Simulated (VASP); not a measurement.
A run of VASP 6.6.1 is set up as follows.

INCAR

```
SYSTEM = Ti
  ALGO = Normal
  EDIFF = 1E-8
  ENCUT = 520
  GGA = PE
  ISIF = 2
  ISMEAR = -1
  LASPH = .TRUE.
  LCHARG = .FALSE.
  LEFG = .TRUE.
  LREAL = .FALSE.
  LWAVE = .FALSE.
  NBANDS = 12
  NELM = 60
  PREC = Accurate
  SIGMA = 0.05
```

The input KPOINTS:

```
k-points
0
G
  15 15 15
  0 0 0
```

POSCAR

```
Ti
1.0
    2.6800673601      0.0000000000      0.0000000000
    0.0000000000      2.6800673601      0.0000000000
    0.0000000000      0.0000000000      2.6404604533
Ti
1
Direct
    0.0000000000      0.0000000000      0.0000000000
```

Potentials or basis: VASP PAW PBE potentials, release 64 (Ti_sv).

Run with:

```console
$ cat potpaw_PBE.64/Ti_sv/POTCAR > POTCAR
$ mpirun -np 1 vasp_std > vasp.out
```

Estimate the pressure.

-2.3 GPa.

Estimate the band gap on the k mesh.

zero (bands 6 and 7 overlap by 1.82 eV).

Electric field gradients, principal values (V/Å²):
```tsv
atom	least	middle	greatest (by size)
1 Ti	-2.591	-2.591	5.183
```

Caveat: the cell differs from its parent crystal (x and y stretched by +1.5 %, z held); without QUAD_EFG the Cq values of the log hold for a quadrupole moment of 1 mb, not for the nuclei.

Cost: the VASP run behind this took 72 s of wall time on one MPI rank of Intel Xeon 8259CL. The host was shared with other jobs.
